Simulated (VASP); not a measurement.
Runs of VASP 6.6.1 on InSb. The structure is that of space group I-4m2 (No. 119), or close to it. The cells are those of the table. 

```csv
cell,gap on the mesh (eV),pressure (GPa)
"a = 4.584, b = 4.584, c = 4.764 Å, angles 58.7, 58.7, 62.6°, 2 atoms",0.20,1.3
"a = 4.595, b = 4.595, c = 4.947 Å, angles 57.4, 57.4, 65.1°, 2 atoms",0.09,(a)
"a = 4.498, b = 4.498, c = 4.764 Å, angles 58.0, 58.0, 64.0°, 2 atoms",(b),(c)
"a = 4.680, b = 4.680, c = 4.947 Å, angles 58.1, 58.1, 63.8°, 2 atoms",0.20,-1.5
"a = 4.768, b = 4.768, c = 4.947 Å, angles 58.7, 58.7, 62.5°, 2 atoms",0.19,-2.5
```

Alike in all rows: task single point; level PBE; potentials or basis VASP PAW PBE potentials, release 64 (In_d, Sb); no spin polarisation; k mesh 12 × 12 × 12; cutoff (eV) 520; smearing gaussian 0.15 eV.

Question: Fill in the values left out.

Answer: (a) -0.3; (b) 0.26; (c) 3.1.

Caveats: semilocal functionals underestimate gaps, and a narrow one can read as zero; spin-orbit coupling is left out, which moves the levels of the heavy elements; the cell stands under pressure (at least some runs).

A k mesh can miss the band edges, and the runs leave out spin-orbit coupling on In, Sb.

Run times: 5 timed runs behind this (PBE single point; inputs of 2 atoms) took 2 to 2.4 min of wall time each (median 2.2 min), on one MPI rank of Intel Xeon Platinum 8259CL (Skylake/Cascade Lake). Launch command: `mpirun -np 1 vasp_std > vasp.out`. The hosts were shared with other jobs, which can slow a run.
